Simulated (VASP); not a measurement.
# FeSi16 (a cell with a defect) in VASP: a series of runs

The runs below take FeSi16 (a cell with a defect) through single point, with PBEsol, revPBE.

Program: VASP 6.6.1. These are calculated values, not measurements. Logs are shortened: lines on timing, memory, paths and dates and some standing lists are left out, and cuts for length are marked.

### 1 The cell of the first run

The cell holds a defect, 17 atoms: a = 7.683 Å, b = 7.683 Å, c = 7.683 Å, α = 60.00°, β = 60.00°, γ = 60.00°.

### 2 Single point, PBEsol

INCAR reads:

```
ALGO = Normal
EDIFF = 1E-6
ENCUT = 520
GGA = PS
GGA_COMPAT = F
ISIF = 2
ISMEAR = -1
ISYM = 0
LASPH = T
LCHARG = F
LREAL = F
LWAVE = F
NBANDS = 50
NELECT = 70.0
NELM = 120
PREC = Accurate
SIGMA = 0.05
```

KPOINTS reads:

```
Automatic mesh
0
Gamma
  1 1 1
  0.25 0.25 0.25
```

POSCAR reads:

```
FeSi16
1.0
    0.0000000000      5.4327900000      5.4327900000
    5.4327900000      0.0000000000      5.4327900000
    5.4327900000      5.4327900000      0.0000000000
Si Fe
16 1
Direct
    0.0045090000      0.9898190000      0.0015960000
    0.5017200000      0.4909820000      0.5010620000
    0.1137690000      0.1375050000      0.1282470000
    0.6201970000      0.6281590000      0.6282950000
    0.9945100000      0.9981060000      0.4975780000
    0.4943760000      0.5148300000      0.9995100000
    0.1255230000      0.1282240000      0.6277940000
    0.6317160000      0.6147050000      0.1286570000
    0.0059410000      0.5018580000      0.9994510000
    0.5006320000      0.9858980000      0.5053250000
    0.1337290000      0.6164200000      0.1134180000
    0.6362890000      0.1290440000      0.6163830000
    0.4966370000      0.0035480000      0.9980350000
    0.9982870000      0.4992780000      0.4980410000
    0.6313180000      0.1121820000      0.1297080000
    0.1254120000      0.6262700000      0.6231300000
    0.3188100000      0.3061660000      0.3212670000
```

Potentials or basis: VASP PAW PBE potentials, release 64 (Si, Fe).

The run is started by

```console
> cat potpaw_PBE.64/Si/POTCAR potpaw_PBE.64/Fe/POTCAR > POTCAR
> mpirun -np 1 vasp_std > vasp.out
```

OUTCAR:

```text
EDIFF = 1E-6
   ENCUT = 520
   GGA = PS
   ISIF = 2
   ISMEAR = -1
   ISYM = 0
   LASPH = T
   LREAL = F
   NELECT = 70.0
   NELM = 120
   PREC = Accurate

 ion  position               nearest neighbor table
   1  0.005  0.990  0.002-  15 2.34  11 2.34   7 2.35   3 2.41
   2  0.502  0.491  0.501-  12 2.27   8 2.34  16 2.36   4 2.40
   3  0.114  0.138  0.128-   9 2.29   5 2.32  13 2.40   1 2.41
   4  0.620  0.628  0.628-  10 2.24   6 2.33  14 2.37   2 2.40
   5  0.995  0.998  0.498-  12 2.25   3 2.32  16 2.33   7 2.46
   6  0.494  0.515  1.000-  11 2.27   8 2.30  17 2.32   4 2.33  15 2.53
   7  0.126  0.128  0.628-  17 2.22  14 2.33   1 2.35  10 2.36   5 2.46
   8  0.632  0.615  0.129-   6 2.30   2 2.34   9 2.35  13 2.44
   9  0.006  0.502  0.999-  11 2.24   3 2.29   8 2.35  16 2.36
  10  0.501  0.986  0.505-   4 2.24  17 2.25   7 2.36  15 2.36  12 2.45
  11  0.134  0.616  0.113-   9 2.24   6 2.27  17 2.31   1 2.34  14 2.41
  12  0.636  0.129  0.616-   5 2.25   2 2.27  13 2.40  10 2.45
  13  0.497  0.004  0.998-  15 2.35  12 2.40   3 2.40   8 2.44
  14  0.998  0.499  0.498-  17 2.26   7 2.33   4 2.37  16 2.38  11 2.41
  15  0.631  0.112  0.130-  17 2.29   1 2.34  13 2.35  10 2.36   6 2.53
  16  0.125  0.626  0.623-   5 2.33   9 2.36   2 2.36  14 2.38
  17  0.319  0.306  0.321-   7 2.22  10 2.25  14 2.26  15 2.29  11 2.31   6 2.32

IMPORTANT INFORMATION: All symmetrisations will be switched off!
NOSYMM: (Re-)initialisation of all symmetry stuff for point group C_1.

----------------------------------------------------------------------------------------

                                     Primitive cell

  volume of cell :     320.6998

  direct lattice vectors                    reciprocal lattice vectors
     0.000000000  5.432790000  5.432790000    -0.092033743  0.092033743  0.092033743
     5.432790000  0.000000000  5.432790000     0.092033743 -0.092033743  0.092033743
     5.432790000  5.432790000  0.000000000     0.092033743  0.092033743 -0.092033743

  length of vectors
     7.683125300  7.683125300  7.683125300     0.159407119  0.159407119  0.159407119

  position of ions in fractional coordinates (direct lattice)
     0.004509000  0.989819000  0.001596000
     0.501720000  0.490982000  0.501062000
     0.113769000  0.137505000  0.128247000
     0.620197000  0.628159000  0.628295000
     0.994510000  0.998106000  0.497578000
     0.494376000  0.514830000  0.999510000
[... 9 lines left out ...]
     0.125412000  0.626270000  0.623130000
     0.318810000  0.306166000  0.321267000

  ion indices of the primitive-cell ions
   primitive index   ion index
                 1           1
                 2           2
                 3           3
                 4           4
                 5           5
                 6           6
[... 9 lines left out ...]
                16          16
                17          17

----------------------------------------------------------------------------------------

 KPOINTS: Automatic mesh

Automatic generation of k-mesh.
 Grid dimensions read from file:
 generate k-points for:    1    1    1

 Generating k-lattice:

  Cartesian coordinates                     Fractional coordinates (reciprocal lattice)
    -0.092033743  0.092033743  0.092033743     1.000000000  0.000000000  0.000000000
     0.092033743 -0.092033743  0.092033743     0.000000000  1.000000000  0.000000000
     0.092033743  0.092033743 -0.092033743     0.000000000  0.000000000  1.000000000

  Length of vectors
     0.159407119  0.159407119  0.159407119

  Shift w.r.t. Gamma in fractional coordinates (k-lattice)
     0.250000000  0.250000000  0.250000000

 Subroutine IBZKPT returns following result:
 ===========================================

 Found      4 irreducible k-points:

 Following reciprocal coordinates:
            Coordinates               Weight
  0.250000  0.250000  0.250000      2.000000
  0.250000  0.000000  0.000000      2.000000
  0.000000  0.000000 -0.250000      2.000000
  0.000000  0.250000  0.000000      2.000000
   k-points           NKPTS =      4   k-points in BZ     NKDIM =      4   number of bands    NBANDS=     50
   number of dos      NEDOS =    301   number of ions     NIONS =     17
   total plane-waves  NPLWV = 216000
   dimension x,y,z NGX =    60 NGY =   60 NGZ =   60
   dimension x,y,z NGXF=   120 NGYF=  120 NGZF=  120
   ions per type =              16   1
   NGX,Y,Z   is equivalent  to a cutoff of  12.98, 12.98, 12.98 a.u.
   NGXF,Y,Z  is equivalent  to a cutoff of  25.97, 25.97, 25.97 a.u.
 SYSTEM =  unknown system
   PREC   = accura    normal or accurate (medium, high low for compatibility)
   ISTART =      0    job   : 0-new  1-cont  2-samecut
   ICHARG =      2    charge: 1-file 2-atom 10-const
   ISPIN  =      1    spin polarized calculation?
   LNONCOLLINEAR =      F non collinear calculations
   LSORBIT =      F    spin-orbit coupling
   LASPH  =      T    aspherical Exc in radial PAW
   ENCUT  =  520.0 eV  38.22 Ry    6.18 a.u.  14.29 14.29 14.29*2*pi/ulx,y,z
   NELM   =    120;   NELMIN=  2; NELMDL= -5     # of ELM steps
   EDIFF  = 0.1E-05   stopping-criterion for ELM
   LREAL  =      F    real-space projection
   EDIFFG = 0.1E-04   stopping-criterion for IOM
   NSW    =      0    number of steps for IOM
   IBRION =     -1    ionic relax: 0-MD 1-quasi-New 2-CG
   NFREE  =      0    steps in history (QN), initial steepest desc. (CG)
   ISIF   =      2    stress and relaxation
   ISYM   =      0    0-nonsym 1-usesym 2-fastsym
   POTIM  = 0.5000    time-step for ionic-motion
   TEBEG  =    0.0;   TEEND  =   0.0 temperature during run
   PSTRESS=    0.0 pullay stress
   NELECT =      70.0000    total number of electrons
   NUPDOWN=      -1.0000    fix difference up-down
   EMIN   =  10.00;   EMAX   =-10.00  energy-range for DOS
   EFERMI =   0.00;   METHOD = LEGACY
   ISMEAR =    -1;   SIGMA  =   0.05  broadening in eV -4-tet -1-fermi 0-gaus
   EFERMI_NEDOS =   21; number of points for ismear=-14 and -15
   IALGO  =     38    algorithm
   IMIX   =      4    mixing-type and parameters
     AMIX     =   0.40;   BMIX     =  1.00
     AMIX_MAG =   1.60;   BMIX_MAG =  1.00
  volume/ion in A,a.u.               =      18.86       127.31
  Fermi-wavevector in a.u.,A,eV,Ry     =   0.985692  1.862688 13.219269  0.971589
  Thomas-Fermi vector in A             =   2.117018
   LORBIT       =      0    0 simple, 1 ext, 2 COOP (PROOUT), +10 PAW based schemes
   GGA     = PS    functional components
   LHFCALC =     F    Hartree Fock is set to
   AEXX    =    0.0000 exact exchange contribution
   IVDW    =     0    specifies the selected vdW correction
   LEPSILON=     F    determine dielectric tensor
   LRPA    =     F    only Hartree local field effects (RPA)
 non-spin polarized calculation
  energy-cutoff  :      520.00
  volume of cell :      320.70
 maximum number of plane-waves:      8645
 NGX is ok and might be reduce to    60

 number of electron      69.9999999 magnetization

 Free energy of the ion-electron system (eV)
  ---------------------------------------------------
  ext. energy  EPLUGINS =         0.00000000
  ---------------------------------------------------
  free energy    TOTEN  =      -102.84625058 eV

  energy without entropy =     -102.83658072  energy(sigma->0) =     -102.84141565

 E-fermi :   6.0139     XC(G=0):  -9.6780

 val. band max:        5.8395182099   @ k =   0.2500   0.2500   0.2500
 cond. band min:       6.2044356893   @ k =   0.2500   0.2500   0.2500
 fundamental gap:      0.3649174793
 Fermi energy:         6.0139135423

 k-point     1 :       0.2500    0.2500    0.2500
  band No.  band energies     occupation
      1      -5.8890      2.00000
      2      -4.3306      2.00000
      3      -3.7707      2.00000
      4      -3.5265      2.00000
      5      -3.4189      2.00000
      6      -2.8194      2.00000
[... 39 lines left out ...]
     46       8.5326      0.00000
     47       8.6114      0.00000

 k-point     2 :       0.2500    0.0000    0.0000
  band No.  band energies     occupation
      1      -5.8684      2.00000
      2      -4.3543      2.00000
      3      -3.7470      2.00000
      4      -3.6150      2.00000
      5      -3.4627      2.00000
      6      -2.7714      2.00000
[... 39 lines left out ...]
     46       8.4016      0.00000
     47       8.5141      0.00000

 k-point     3 :       0.0000    0.0000   -0.2500
  band No.  band energies     occupation
      1      -5.8684      2.00000
      2      -4.3771      2.00000
      3      -3.7036      2.00000
      4      -3.5993      2.00000
      5      -3.4915      2.00000
      6      -2.7796      2.00000
[... 39 lines left out ...]
     46       8.3680      0.00000
     47       8.5191      0.00000

 k-point     4 :       0.0000    0.2500    0.0000
  band No.  band energies     occupation
      1      -5.8672      2.00000
      2      -4.3692      2.00000
      3      -3.7060      2.00000
      4      -3.5939      2.00000
      5      -3.5113      2.00000
      6      -2.7532      2.00000
[... 39 lines left out ...]
     46       8.3608      0.00000
     47       8.5821      0.00000
 [bands above 47 left out]

------------------------ aborting loop because EDIFF is reached ----------------------------------------

  FORCE on cell =-STRESS in cart. coord.  units (eV):
  Direction    XX          YY          ZZ          XY          YZ          ZX
  --------------------------------------------------------------------------------------
  -------------------------------------------------------------------------------------
  Total      -10.7929119    -10.2477239    -10.2959078     -0.8536792      0.6222869      1.0122677
  in kB      -53.9200721    -51.1963793    -51.4371003     -4.2648771      3.1088696      5.0571660
  external PRESSURE =     -52.1845172 kB  Pullay stress =       0.0000000 kB

 VOLUME and BASIS-vectors are now :
 -----------------------------------------------------------------------------
  energy-cutoff  :      520.00
  volume of cell :      320.70
      direct lattice vectors                 reciprocal lattice vectors
     0.000000000  5.432790000  5.432790000    -0.092033743  0.092033743  0.092033743
     5.432790000  0.000000000  5.432790000     0.092033743 -0.092033743  0.092033743
     5.432790000  5.432790000  0.000000000     0.092033743  0.092033743 -0.092033743

 POSITION                                       TOTAL-FORCE (eV/Angst)
 -----------------------------------------------------------------------------------
      5.38615      0.03317      5.40198         0.716763      0.298465      0.642486
      5.38957      5.44790      5.39314         0.621108     -0.355542      0.429408
      1.44377      1.31482      1.36512        -1.065610      0.470095     -0.101507
      6.82605      6.78279      6.78206        -1.365398      0.035461     -0.874411
      8.12574      8.10620     10.82546        -0.259714      0.734563      0.851017
      8.22709      8.11597      5.48280        -0.487119      1.162561      0.428442
[... 9 lines left out ...]
      6.78773      4.06667      4.08373        -0.269823      0.064157     -0.084882
      3.40871      3.47740      3.39536        -0.363345     -0.343081      0.610637
 -----------------------------------------------------------------------------------
    total drift:                                0.000222      0.000061      0.000036

  FREE ENERGIE OF THE ION-ELECTRON SYSTEM (eV)
  ---------------------------------------------------
  free  energy   TOTEN  =      -102.8462505850 eV

  energy  without entropy=     -102.8365807190  energy(sigma->0) =     -102.84141565
```

Wall time 2.1 min (1 thread of Intel Xeon (Emerald Rapids), shared host); peak memory 0.49 GiB.

Results:

```yaml
Free_energy: -102.8463 eV
Largest_force: 1.750 eV/Å
```

Forces on the atoms (eV/Å):
```
Si   0.717  0.298  0.642
Si   0.621 -0.356  0.429
Si  -1.066  0.470 -0.102
Si  -1.365  0.035 -0.874
Si  -0.260  0.735  0.851
Si  -0.487  1.163  0.428
Si  -0.543 -0.434 -1.606
Si   0.711 -0.310  0.564
Si  -0.508 -1.007 -0.458
Si   1.005  0.717  1.200
Si   0.804 -0.219 -0.299
Si   0.387 -0.184 -1.424
Si  -0.106 -0.037 -0.403
Si   1.124  0.263  0.624
Si  -0.401 -0.857 -0.098
Si  -0.270  0.064 -0.085
Fe  -0.363 -0.343  0.611
```

Levels at points of the mesh, in eV from the Fermi level:
| k point | band 31 | band 32 | band 33 | band 34 | band 35 | band 36 | band 37 | band 38 | band 39 | band 40 |
| --- | --- | --- | --- | --- | --- | --- | --- | --- | --- | --- |
| (0.25, 0.25, 0.25) | -0.69 | -0.67 | -0.38 | -0.33 | -0.17 | 0.19 | 0.28 | 0.60 | 1.35 | 1.51 |

Caveat: the cell carries a net charge on a neutralising background, which shifts energy and pressure; the cell is charged against a uniform background, so pressure and absolute levels hang on convention; the PAW data sets were made with another functional, which shifts forces and pressure a little. Spin polarisation is off, so any magnetic state and its effect on volume and gap are missing.

### 3 Single point, PBEsol

INCAR reads:

```
  PREC = Accurate
  ENCUT = 520
  EDIFF = 1E-6
  ISMEAR = 1
  SIGMA = 0.05
  LREAL = F
  LASPH = T
  NELM = 120
  ALGO = Normal
  ISIF = 2
  LWAVE = F
  LCHARG = F
  GGA = PS
  NBANDS = 50
  NELECT = 70.0
  ISYM = 0
  GGA_COMPAT = F
```

KPOINTS is that of step 2.

POSCAR is that of step 2.

Potentials or basis: VASP PAW PBE potentials, release 64 (Si, Fe).

The run is started by

```console
> cat potpaw_PBE.64/Si/POTCAR potpaw_PBE.64/Fe/POTCAR > POTCAR
> mpirun -np 1 vasp_std > vasp.out
```

It took 2 min on 1 thread of Intel Xeon (Emerald Rapids), shared host; peak memory 0.49 GiB.

Results (log left out):

```
Free energy   : -102.8437 eV
Largest force : 1.753 eV/Å
```

Forces in eV/Å, atoms in the order of the input:
```
Si   0.718  0.301  0.647
Si   0.621 -0.355  0.431
Si  -1.066  0.469 -0.103
Si  -1.366  0.032 -0.879
Si  -0.258  0.739  0.853
Si  -0.485  1.173  0.426
Si  -0.548 -0.443 -1.606
Si   0.712 -0.312  0.562
Si  -0.509 -1.006 -0.456
Si   1.009  0.717  1.209
Si   0.803 -0.216 -0.310
Si   0.386 -0.186 -1.427
Si  -0.105 -0.035 -0.401
Si   1.123  0.269  0.632
Si  -0.400 -0.865 -0.103
Si  -0.271  0.061 -0.086
Fe  -0.363 -0.344  0.612
```

Levels at points of the mesh, in eV from the Fermi level:
| k point | band 32 | band 33 | band 34 | band 35 | band 36 | band 37 | band 38 | band 39 |
| --- | --- | --- | --- | --- | --- | --- | --- | --- |
| (0.25, 0.25, 0.25) | -0.54 | -0.25 | -0.20 | -0.04 | 0.32 | 0.40 | 0.73 | 1.48 |

Caveat: the cell carries a net charge on a neutralising background, which shifts energy and pressure; the cell is charged against a uniform background, so pressure and absolute levels hang on convention; the PAW data sets were made with another functional, which shifts forces and pressure a little. Spin polarisation is off, so any magnetic state and its effect on volume and gap are missing.

(Part 1 of 2 ends here.)
